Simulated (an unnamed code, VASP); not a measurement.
**One calculation of Rb2Ir, two programs**

```
Rb Ir
1.0
     6.14426    0.00000    0.00000
     0.00000    6.14426    0.00000
     0.00000    0.00000    3.04068
Rb Ir
2 1
Cartesian
  0.0000 3.0721 1.5203
  3.0721 0.0000 1.5203
  3.0721 3.0721 0.0000
```

Alike in both runs: task relaxation of cell and atoms; functional PBE; k mesh 8 × 8 × 16; occupations gaussian, width 0.1 eV; no spin polarisation.

|  | VASP | unnamed code |
| --- | --- | --- |
| version | VASP 6.6.1 | unnamed code |
| potentials or method | VASP PAW PBE potentials, release 64 (Rb_sv, Ir) | scalar-relativistic, plane waves, PAW |
| plane-wave cutoff (eV) | 600 | 420 |
| valence electrons in the cell | 27 | 35 |

|  | VASP | unnamed code | unnamed code less VASP |
| --- | --- | --- | --- |
| gap on the k mesh at the Fermi level, each at its own relaxed structure (eV) | none | none | - |
| relaxed volume (Å³/atom) | 38.55 | 38.39 | -0.160 |
| relaxed length of the cell vector where the two differ most in proportion (Å) | 3.022 | 3.006 | -0.0165 |

A gap of «none» marks a metal or a gap that the smearing closes. VASP's potentials hold 27 valence electrons a cell and the unnamed code's 35, so a difference there can come from the potentials and not from the codes.

Neither program's run includes spin-orbit coupling.

How long it took:

- unnamed code: 120 s of wall time on 1 thread of an Arm Neoverse V1, started by `dft run input.yaml --threads 1 --pin off --max-ram 2560MiB --backend cpu --events-out ev --progress --plain --runs-dir out`.

Each run was timed once on a shared host, so it is rough. The unnamed code's time covers its whole relaxation, of 5 steps. The unnamed code was a development build.
